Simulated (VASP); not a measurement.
# CaMg3 (Pm-3m) in VASP: single point with LDA

Aim: the single point of CaMg3 with LDA.

Everything below comes from runs of VASP 6.6.1. Logs are shortened: lines on timing, memory, paths and dates and some standing lists are left out, and cuts for length are marked.

**1. The cell of the first run**

Symmetry: Pm-3m, No. 221, cubic system. The conventional cell has a = 4.660 Å, b = 4.660 Å, c = 4.660 Å, α = 90.00°, β = 90.00°, γ = 90.00°. Ca (site symmetry m-3m) has 12 Mg at 3.29 Å within 4.3 Å. Mg (site symmetry 4/mmm) has 4 Ca at 3.29 Å and 8 Mg at 3.29 Å within 4.3 Å.

**2. Single point, LDA**

Input file INCAR:

```
PREC = Accurate ; ENCUT = 600
EDIFF = 1E-6 ; ISMEAR = -1
SIGMA = 0.1 ; LREAL = False
LASPH = True ; NELM = 120
ALGO = Normal ; ISIF = 2
LWAVE = False ; LCHARG = False
GGA = CA ; NBANDS = 16
GGA_COMPAT = False
```

Input file KPOINTS:

```
Automatic mesh
0
Gamma
  9 9 9
```

Input file POSCAR:

```
CaMg3
1.0
    4.6597033988      0.0000000000      0.0000000000
    0.0000000000      4.6597033988      0.0000000000
    0.0000000000      0.0000000000      4.6597033988
Ca Mg
1 3
Direct
    0.0000000000      0.0000000000      0.0000000000
    0.0000000000      0.5000000000      0.5000000000
    0.5000000000      0.0000000000      0.5000000000
    0.5000000000      0.5000000000      0.0000000000
```

Potentials or basis: VASP PAW LDA potentials, release 64 (Ca_sv, Mg).

Launch:

```bash
cat potpaw_LDA.64/Ca_sv/POTCAR potpaw_LDA.64/Mg/POTCAR > POTCAR
mpirun -np 1 vasp_std > vasp.out
```

OUTCAR:

```text
PREC = Accurate
   ENCUT = 600
   EDIFF = 1E-6
   ISMEAR = -1
   LREAL = False
   LASPH = True
   NELM = 120
   ISIF = 2
   GGA = CA

 ion  position               nearest neighbor table
   1  0.000  0.000  0.000-   2 3.29   3 3.29   4 3.29   2 3.29   3 3.29   2 3.29   4 3.29   2 3.29
                             3 3.29   4 3.29   3 3.29   4 3.29
   2  0.000  0.500  0.500-   1 3.29   3 3.29   4 3.29   1 3.29   4 3.29   1 3.29   3 3.29   1 3.29
                             3 3.29   4 3.29   4 3.29   3 3.29
   3  0.500  0.000  0.500-   1 3.29   2 3.29   4 3.29   1 3.29   4 3.29   2 3.29   4 3.29   4 3.29
                             1 3.29   2 3.29   1 3.29   2 3.29
   4  0.500  0.500  0.000-   1 3.29   2 3.29   3 3.29   2 3.29   3 3.29   1 3.29   3 3.29   3 3.29
                             1 3.29   2 3.29   2 3.29   1 3.29

  LATTYP: Found a simple cubic cell.
 ALAT       =     4.6597033988

  Lattice vectors:

 A1 = (   4.6597033988,   0.0000000000,   0.0000000000)
 A2 = (   0.0000000000,   4.6597033988,   0.0000000000)
 A3 = (   0.0000000000,   0.0000000000,   4.6597033988)

Analysis of symmetry for initial positions (statically):
=====================================================================
 Subroutine PRICEL returns:
 Original cell was already a primitive cell.

 Routine SETGRP: Setting up the symmetry group for a
 simple cubic supercell.

 Subroutine GETGRP returns: Found 48 space group operations
 (whereof 48 operations were pure point group operations)
 out of a pool of 48 trial point group operations.

The static configuration has the point symmetry O_h .

Analysis of symmetry for dynamics (positions and initial velocities):
=====================================================================
 Subroutine PRICEL returns:
 Original cell was already a primitive cell.

 Routine SETGRP: Setting up the symmetry group for a
 simple cubic supercell.

 Subroutine GETGRP returns: Found 48 space group operations
 (whereof 48 operations were pure point group operations)
 out of a pool of 48 trial point group operations.

The dynamic configuration has the point symmetry O_h .

 Subroutine INISYM returns: Found 48 space group operations
 (whereof 48 operations are pure point group operations),
 and found     1 'primitive' translations

----------------------------------------------------------------------------------------

                                     Primitive cell

  volume of cell :     101.1754

  direct lattice vectors                    reciprocal lattice vectors
     4.659703399  0.000000000  0.000000000     0.214605934  0.000000000  0.000000000
     0.000000000  4.659703399  0.000000000     0.000000000  0.214605934  0.000000000
     0.000000000  0.000000000  4.659703399     0.000000000  0.000000000  0.214605934

  length of vectors
     4.659703399  4.659703399  4.659703399     0.214605934  0.214605934  0.214605934

  position of ions in fractional coordinates (direct lattice)
     0.000000000  0.000000000  0.000000000
     0.000000000  0.500000000  0.500000000
     0.500000000  0.000000000  0.500000000
     0.500000000  0.500000000  0.000000000

  ion indices of the primitive-cell ions
   primitive index   ion index
                 1           1
                 2           2
                 3           3
                 4           4

----------------------------------------------------------------------------------------

 KPOINTS: Automatic mesh

Automatic generation of k-mesh.
 Grid dimensions read from file:
 generate k-points for:    9    9    9

 Generating k-lattice:

  Cartesian coordinates                     Fractional coordinates (reciprocal lattice)
     0.023845104  0.000000000  0.000000000     0.111111111  0.000000000  0.000000000
     0.000000000  0.023845104  0.000000000     0.000000000  0.111111111  0.000000000
     0.000000000  0.000000000  0.023845104     0.000000000  0.000000000  0.111111111

  Length of vectors
     0.023845104  0.023845104  0.023845104

  Shift w.r.t. Gamma in fractional coordinates (k-lattice)
     0.000000000  0.000000000  0.000000000

 Subroutine IBZKPT returns following result:
 ===========================================

 Found     35 irreducible k-points:

 Following reciprocal coordinates:
            Coordinates               Weight
  0.000000  0.000000  0.000000      1.000000
  0.111111  0.000000  0.000000      6.000000
  0.222222  0.000000  0.000000      6.000000
  0.333333  0.000000  0.000000      6.000000
  0.444444  0.000000  0.000000      6.000000
  0.111111  0.111111  0.000000     12.000000
[... 16 lines left out ...]
  0.333333  0.333333  0.111111     24.000000
  0.444444  0.333333  0.111111     48.000000
 [... further k-points ...]
   k-points           NKPTS =     35   k-points in BZ     NKDIM =     35   number of bands    NBANDS=     16
   number of dos      NEDOS =    301   number of ions     NIONS =      4
   total plane-waves  NPLWV =  64000
   dimension x,y,z NGX =    40 NGY =   40 NGZ =   40
   dimension x,y,z NGXF=    80 NGYF=   80 NGZF=   80
   ions per type =               1   3
   NGX,Y,Z   is equivalent  to a cutoff of  14.27, 14.27, 14.27 a.u.
   NGXF,Y,Z  is equivalent  to a cutoff of  28.54, 28.54, 28.54 a.u.
 SYSTEM =  unknown system
   PREC   = accura    normal or accurate (medium, high low for compatibility)
   ISTART =      0    job   : 0-new  1-cont  2-samecut
   ICHARG =      2    charge: 1-file 2-atom 10-const
   ISPIN  =      1    spin polarized calculation?
   LNONCOLLINEAR =      F non collinear calculations
   LSORBIT =      F    spin-orbit coupling
   LASPH  =      T    aspherical Exc in radial PAW
   ENCUT  =  600.0 eV  44.10 Ry    6.64 a.u.   9.31  9.31  9.31*2*pi/ulx,y,z
   NELM   =    120;   NELMIN=  2; NELMDL= -5     # of ELM steps
   EDIFF  = 0.1E-05   stopping-criterion for ELM
   LREAL  =      F    real-space projection
   EDIFFG = 0.1E-04   stopping-criterion for IOM
   NSW    =      0    number of steps for IOM
   IBRION =     -1    ionic relax: 0-MD 1-quasi-New 2-CG
   NFREE  =      0    steps in history (QN), initial steepest desc. (CG)
   ISIF   =      2    stress and relaxation
   ISYM   =      2    0-nonsym 1-usesym 2-fastsym
   POTIM  = 0.5000    time-step for ionic-motion
   TEBEG  =    0.0;   TEEND  =   0.0 temperature during run
   PSTRESS=    0.0 pullay stress
   NELECT =      16.0000    total number of electrons
   NUPDOWN=      -1.0000    fix difference up-down
   EMIN   =  10.00;   EMAX   =-10.00  energy-range for DOS
   EFERMI =   0.00;   METHOD = LEGACY
   ISMEAR =    -1;   SIGMA  =   0.10  broadening in eV -4-tet -1-fermi 0-gaus
   EFERMI_NEDOS =   21; number of points for ismear=-14 and -15
   IALGO  =     38    algorithm
   IMIX   =      4    mixing-type and parameters
     AMIX     =   0.40;   BMIX     =  1.00
     AMIX_MAG =   1.60;   BMIX_MAG =  1.00
  volume/ion in A,a.u.               =      25.29       170.69
  Fermi-wavevector in a.u.,A,eV,Ry     =   0.885299  1.672972 10.663621  0.783754
  Thomas-Fermi vector in A             =   2.006314
   LORBIT       =      0    0 simple, 1 ext, 2 COOP (PROOUT), +10 PAW based schemes
   GGA     = CA    functional components
   LHFCALC =     F    Hartree Fock is set to
   AEXX    =    0.0000 exact exchange contribution
   IVDW    =     0    specifies the selected vdW correction
   LEPSILON=     F    determine dielectric tensor
   LRPA    =     F    only Hartree local field effects (RPA)
 non-spin polarized calculation
  energy-cutoff  :      600.00
  volume of cell :      101.18
 maximum number of plane-waves:      3407
 NGX is ok and might be reduce to    40

 number of electron      16.0000002 magnetization

 Free energy of the ion-electron system (eV)
  ---------------------------------------------------
  ext. energy  EPLUGINS =         0.00000000
  ---------------------------------------------------
  free energy    TOTEN  =        -7.96229215 eV

  energy without entropy =       -7.88221763  energy(sigma->0) =       -7.92225489

 E-fermi :   2.4288     XC(G=0):  -8.7412

 val. band max:        2.3619239097   @ k =   0.3333   0.1111   0.1111
 cond. band min:       2.4422987085   @ k =   0.3333   0.3333   0.3333
 fundamental gap:      0.0803747988
 Fermi energy:         2.4288416060

 k-point     1 :       0.0000    0.0000    0.0000
  band No.  band energies     occupation
      1     -38.1479      2.00000
      2     -19.4937      2.00000
      3     -19.4937      2.00000
      4     -19.4937      2.00000
      5      -3.6495      2.00000
      6       2.0847      1.93796
[... 8 lines left out ...]
     15       8.2233      0.00000
     16       8.2233      0.00000

 k-point     2 :       0.1111    0.0000    0.0000
  band No.  band energies     occupation
      1     -38.1478      2.00000
      2     -19.4956      2.00000
      3     -19.4936      2.00000
      4     -19.4936      2.00000
      5      -3.5592      2.00000
      6       1.4289      1.99991
[... 8 lines left out ...]
     15       7.4877      0.00000
     16       8.3412      0.00000

 k-point     3 :       0.2222    0.0000    0.0000
  band No.  band energies     occupation
      1     -38.1477      2.00000
      2     -19.5005      2.00000
      3     -19.4932      2.00000
      4     -19.4932      2.00000
      5      -3.2909      2.00000
      6       0.4167      2.00000
[... 8 lines left out ...]
     15       6.5792      0.00000
     16       8.4184      0.00000
[... 362 lines left out ...]
 k-point    23 :       0.3333    0.3333    0.1111
  band No.  band energies     occupation
      1     -38.1471      2.00000
      2     -19.5046      2.00000
      3     -19.5043      2.00000
      4     -19.4937      2.00000
      5      -2.0199      2.00000
      6       0.1648      2.00000
[... 8 lines left out ...]
     15       6.9429      0.00000
     16       7.3205      0.00000

 k-point    24 :       0.4444    0.3333    0.1111
  band No.  band energies     occupation
      1     -38.1470      2.00000
      2     -19.5079      2.00000
      3     -19.5040      2.00000
      4     -19.4934      2.00000
      5      -1.4955      2.00000
      6      -0.6097      2.00000
[... 8 lines left out ...]
     15       6.7075      0.00000
     16       6.9691      0.00000

 [... further k-points ...]

------------------------ aborting loop because EDIFF is reached ----------------------------------------

  FORCE on cell =-STRESS in cart. coord.  units (eV):
  Direction    XX          YY          ZZ          XY          YZ          ZX
  --------------------------------------------------------------------------------------
  -------------------------------------------------------------------------------------
  Total       -0.1235757     -0.1235757     -0.1235757     -0.0000000     -0.0000000     -0.0000000
  in kB       -1.9569009     -1.9569009     -1.9569009     -0.0000000     -0.0000000     -0.0000000
  external PRESSURE =      -1.9569009 kB  Pullay stress =       0.0000000 kB

 VOLUME and BASIS-vectors are now :
 -----------------------------------------------------------------------------
  energy-cutoff  :      600.00
  volume of cell :      101.18
      direct lattice vectors                 reciprocal lattice vectors
     4.659703399  0.000000000  0.000000000     0.214605934  0.000000000  0.000000000
     0.000000000  4.659703399  0.000000000     0.000000000  0.214605934  0.000000000
     0.000000000  0.000000000  4.659703399     0.000000000  0.000000000  0.214605934

 POSITION                                       TOTAL-FORCE (eV/Angst)
 -----------------------------------------------------------------------------------
      0.00000      0.00000      0.00000         0.000000      0.000000      0.000000
      0.00000      2.32985      2.32985         0.000000      0.000000      0.000000
      2.32985      0.00000      2.32985         0.000000      0.000000      0.000000
      2.32985      2.32985      0.00000         0.000000      0.000000      0.000000
 -----------------------------------------------------------------------------------
    total drift:                               -0.000000     -0.000000      0.000000

  FREE ENERGIE OF THE ION-ELECTRON SYSTEM (eV)
  ---------------------------------------------------
  free  energy   TOTEN  =        -7.9622921520 eV

  energy  without entropy=       -7.8822176265  energy(sigma->0) =       -7.92225489
```

It took 51 s on 1 thread of Intel Xeon 8481C, shared host; peak memory 0.24 GiB.

Results:

```yaml
Free_energy: -7.9623 eV
Pressure: -0.2 GPa
Band_gap_on_the_k_mesh: zero (bands 8 and 9 overlap by 1.20 eV)
```

Levels at points of the mesh, in eV from the Fermi level:
| k point | band 4 | band 5 | band 6 | band 7 | band 8 | band 9 | band 10 | band 11 | band 12 | band 13 |
| --- | --- | --- | --- | --- | --- | --- | --- | --- | --- | --- |
| (0.00, 0.00, 0.00) | -21.92 | -6.08 | -0.34 | -0.34 | 0.41 | 0.41 | 0.41 | 2.27 | 2.69 | 2.69 |

The gap in the log of VASP goes by the Fermi energy; the results here count the filled bands.